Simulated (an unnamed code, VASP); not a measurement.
One calculation of SiO2, two programs

Contents of POSCAR:

```
SiO2
1.0
    0.0000000000      4.7162571100      7.3627753715
    2.3595806657      0.0000000000      7.3627753715
    2.3595806657      4.7162571100      0.0000000000
Si O
4 8
Direct
    0.5632310800      0.5632310800      0.9367689200
    0.3132310800      0.3132310800      0.6867689200
    0.6867689200      0.6867689200      0.3132310800
    0.9367689200      0.9367689200      0.5632310800
    0.6250000000      0.1250000000      0.6250000000
    0.6250000000      0.6250000000      0.1250000000
    0.6250000000      0.6250000000      0.6250000000
    0.1250000000      0.6250000000      0.6250000000
    0.1865604000      0.8134396000      0.1865604000
    0.8134396000      0.1865604000      0.8134396000
    0.4365604000      0.0634396000      0.4365604000
    0.0634396000      0.4365604000      0.0634396000
```

The input INCAR.step1:

```
PREC     = Accurate       # precision mode
ENCUT    = 520            # plane-wave cutoff, eV
ISMEAR   = 0              # smearing method
SIGMA    = 0.02           # smearing width, eV
LREAL    = False          # projectors in reciprocal space
LASPH    = True           # aspherical terms in the spheres
NELM     = 100            # most SCF steps
NBANDS   = 44             # bands
GGA      = PE             # functional
ALGO     = Normal         # electronic algorithm
EDIFF    = 1E-4           # SCF threshold, eV
LWAVE    = True           # write WAVECAR
LCHARG   = False          # write CHGCAR
```

Contents of INCAR.step2:

```
PREC     = Accurate       # precision mode
ENCUT    = 520            # plane-wave cutoff, eV
EDIFF    = 1E-6           # SCF threshold, eV
ISMEAR   = 0              # smearing method
SIGMA    = 0.02           # smearing width, eV
LREAL    = False          # projectors in reciprocal space
LASPH    = True           # aspherical terms in the spheres
NELM     = 100            # most SCF steps
ALGO     = Normal         # electronic algorithm
ISIF     = 2              # what is computed and relaxed
LWAVE    = False          # write WAVECAR
LCHARG   = False          # write CHGCAR
METAGGA  = R2SCAN         # meta-GGA
LMIXTAU  = True         
NBANDS   = 44             # bands
ISTART   = 1
```

Contents of KPOINTS:

```
regular mesh
0
Gamma
  6 6 6
```

Input for the unnamed code:

```yaml
crystal:
  lattice:
    - [0.0, 4.71625711, 7.3627753715]
    - [2.3595806657, 0.0, 7.3627753715]
    - [2.3595806657, 4.71625711, 0.0]
  atoms:
    - { symbol: Si, position: [0.56323108, 0.56323108, 0.93676892] }
    - { symbol: Si, position: [0.31323108, 0.31323108, 0.68676892] }
    - { symbol: Si, position: [0.68676892, 0.68676892, 0.31323108] }
    - { symbol: Si, position: [0.93676892, 0.93676892, 0.56323108] }
    - { symbol: O, position: [0.625, 0.125, 0.625] }
    - { symbol: O, position: [0.625, 0.625, 0.125] }
    - { symbol: O, position: [0.625, 0.625, 0.625] }
    - { symbol: O, position: [0.125, 0.625, 0.625] }
    - { symbol: O, position: [0.1865604, 0.8134396, 0.1865604] }
    - { symbol: O, position: [0.8134396, 0.1865604, 0.8134396] }
    - { symbol: O, position: [0.4365604, 0.0634396, 0.4365604] }
    - { symbol: O, position: [0.0634396, 0.4365604, 0.0634396] }
basis:
  ecutwfc: 500
kpoints:
  mp_grid: { grid: [6, 6, 6] }
hamiltonian:
  xc: r2scan
scf:
  occupations: { method: gaussian, width: 0.02 }
output:
  forces: true
  stress: true
  eigenvalues: true
  populations: true
  write_density: true
  write_potential: true
  elf: true
  volumetric_format: npy
```

Alike in both runs: task single point; functional r2SCAN; k mesh 6 × 6 × 6; occupations gaussian, width 0.02 eV; no spin polarisation.

```csv
,VASP,unnamed code
version,VASP 6.6.1,unnamed code
potentials or method,"VASP PAW PBE potentials, release 64 (Si, O)","scalar-relativistic, plane waves, PAW"
plane-wave cutoff (eV),520,500
valence electrons in the cell,64,64
```

```csv
,VASP,unnamed code,unnamed code less VASP
gap on the k mesh at the Fermi level (eV),6.40,6.39,-0.001
least direct gap on the mesh (eV),6.40,6.39,-0.001
pressure (GPa),0.3,0.1,-0.19
"traceless stress, the component that is largest in VASP (GPa)",-0.07,-0.19,-0.120
rms of the force components (eV/Å),0.012,0.023,+0.0113
```

VASP's potentials were made for PBE, not for r2SCAN. Atom by atom the forces differ by 0.014 eV/Å (rms over components).

Cost of the runs:

|  | unnamed code | VASP |
| --- | --- | --- |
| wall time | 35 s | not given |
| run on | 2 threads | 1 core |
| processor | Arm Neoverse V1 | Intel Xeon Platinum 8375C (Ice Lake) |
| launch command | `dft run input.yaml --threads 2 --pin off --max-ram 5120MiB --backend cpu --events-out ev --progress --plain --runs-dir out` | `mpirun -np 1 vasp_std > vasp.out` |

Each time is that of a single run on a shared host, so it is rough. A run may also have computed things that aren't shown. The unnamed code was a development build. These times show the scale of the cost.
